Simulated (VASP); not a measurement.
**Nb: single point with r2SCAN**

The system is Nb.

```xyz
8
Lattice="5.2918 0.0000 0.0000 0.0000 5.2918 0.0000 0.0000 0.0000 5.2918" Properties=species:S:1:pos:R:3 pbc="T T T"
Nb    5.2918    5.2918    0.0000
Nb    2.6459    2.6459    2.6459
Nb    1.3230    0.0000    2.6459
Nb    3.9689    0.0000    2.6459
Nb    2.6459    1.3230    5.2918
Nb    2.6459    3.9689    5.2918
Nb    5.2918    2.6459    1.3230
Nb    5.2918    2.6459    3.9689
```

| Quantity | Value |
| --- | --- |
| Program | VASP 6.6.1 |
| Task | single point |
| Functional | r2SCAN |
| Potentials or basis | VASP PAW PBE potentials, release 64 (Nb_sv) |
| Cutoff | 520 eV |
| k mesh | 7 × 7 × 7 |
| Occupations | fermi-dirac, width 0.1 eV |
| Spin | no spin polarisation |
| Dipole correction | no |
| Further INCAR settings | ALGO = Normal; EDIFF = 1e-06; NBANDS = 62 |

```
Pressure               : -0.3 GPa
Band gap on the k mesh : zero (bands 52 and 53 overlap by 0.52 eV)
```

Levels at points of the mesh, in eV from the Fermi level:
```
           k point  band 50  band 51  band 52  band 53  band 54  band 55
(0.00, 0.00, 0.00)    -0.39    -0.39    -0.39    -0.12    -0.12     0.66
```

Wall time 6.4 min on 1 thread of Intel(R) Xeon(R) Platinum 8488C (Sapphire Rapids), on a shared host, peak memory 0.32 GiB.

Caveat: the PAW data sets were made with another functional, which shifts forces and pressure a little.
